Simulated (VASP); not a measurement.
**H3C2N: single point with PBE+D3(BJ)**

The system is H3C2N.

```xyz
36
Lattice="8.7876 0.0000 0.0000 0.0000 8.7876 0.0000 0.0000 0.0000 8.7876" Properties=species:S:1:pos:R:3 pbc="T T T"
C     5.0542    4.5094    7.0016
C     5.5174    4.3380    8.3756
C    -1.0240    0.9512    7.8797
C    -1.7259    1.0506    9.2531
C     8.4220    6.4214    3.6753
C     7.5099    6.9404    4.7218
C     4.4827    0.6454    4.8988
C     3.3105    0.7650    5.7233
C     1.9509    3.9138    2.0610
C     2.3475    3.9388    3.4739
C     8.6111    1.2816    4.1037
C     7.8405    2.1483    4.9371
N     5.8817    4.0991    9.4707
N    -2.2858    1.1642   10.2608
N     6.9720    7.3819    5.6523
N     2.3263    0.8546    6.3549
N     2.7402    3.8359    4.5413
N     7.1064    2.8570    5.4978
H     5.4646    5.3564    6.4253
H     5.0776    3.5765    6.4896
H     4.0047    4.8825    7.1347
H    -1.2658    1.8247    7.3141
H     0.1272    1.0402    8.0235
H    -1.2055    0.0780    7.3253
H     8.5575    7.1524    2.8775
H     9.3630    6.2656    4.1672
H     7.9878    5.4515    3.2749
H     4.1233    0.3881    3.9275
H     5.1187    1.5201    4.8080
H     5.1784   -0.1363    5.2167
H     2.8097    4.0876    1.3169
H     1.5489    2.9365    1.8988
H     1.1361    4.6051    1.8399
H     8.0188    0.7596    3.3910
H     9.1969    1.9890    3.4772
H     9.2211    0.6113    4.7072
```

```yaml
Program: VASP 6.6.1
Task: single point
Functional: PBE
Dispersion: D3(BJ)
Potentials_or_basis: VASP PAW PBE potentials, release 64 (C, N, H)
Cutoff: 520 eV
k_mesh: 1 × 1 × 1
Occupations: fermi-dirac, width 0.05 eV
Spin: no spin polarisation
```

```
Pressure                   : 0.1 GPa
Largest force              : 4.235 eV/Å
Band gap on the k mesh     : 5.76 eV
Dispersion energy per atom : -0.037 eV
```

Forces in eV/Å, atoms in the order of the input:
```
C   -1.527  1.737  1.256
C    0.928 -0.239  0.641
C    1.748  1.406  3.593
C    1.381 -0.550 -3.018
C   -1.864 -0.599  0.217
C    1.121 -0.260 -0.694
C    0.345 -0.245  0.281
C   -0.588  0.324  0.892
C    1.034  0.679 -0.289
C   -0.514  0.284 -3.428
C    1.107  1.042 -0.064
C   -0.957  0.123 -0.274
N   -0.469  0.560 -1.119
N   -0.280 -0.129  0.862
N   -0.450 -0.001  0.113
N    0.629 -0.164 -0.396
N    0.806 -0.034  2.793
N    0.289  0.178  0.003
H    0.688 -0.461  0.276
H   -0.012 -0.625 -0.642
H    0.183 -0.638 -0.290
H   -0.511  0.630 -0.322
H   -1.595 -0.275  0.014
H   -0.654 -1.441 -0.523
H   -0.165  0.075 -0.224
H    0.791 -0.376  0.267
H    0.538  0.919  0.268
H   -0.109 -0.237 -1.194
H   -0.243  0.676  0.124
H   -0.199 -0.340  0.297
H   -0.881 -0.182  1.204
H   -0.284 -0.990 -0.467
H   -0.031  0.296  0.037
H   -1.032 -0.603 -0.512
H    0.369 -0.548  0.330
H    0.409  0.010 -0.012
```

Stress tensor (GPa, compression positive):
```
-0.51 -0.12  0.95
-0.12  0.90  0.34
 0.95  0.34 -0.01
```

Levels at points of the mesh, in eV from the valence-band top:
| k point | band 44 | band 45 | band 46 | band 47 | band 48 | band 49 | band 50 | band 51 | band 52 | band 53 |
| --- | --- | --- | --- | --- | --- | --- | --- | --- | --- | --- |
| (0.00, 0.00, 0.00) | -0.43 | -0.31 | -0.28 | -0.04 | 0.00 | 5.76 | 6.29 | 6.37 | 6.54 | 6.65 |

Run time: 4.2 min on 1 thread of Intel(R) Xeon(R) Processor (Emerald Rapids), on a shared host, peak memory 0.66 GiB.

Caveat: the k points lie up to 0.72 Å⁻¹ apart; the atoms stand as in a frame of molecular dynamics.
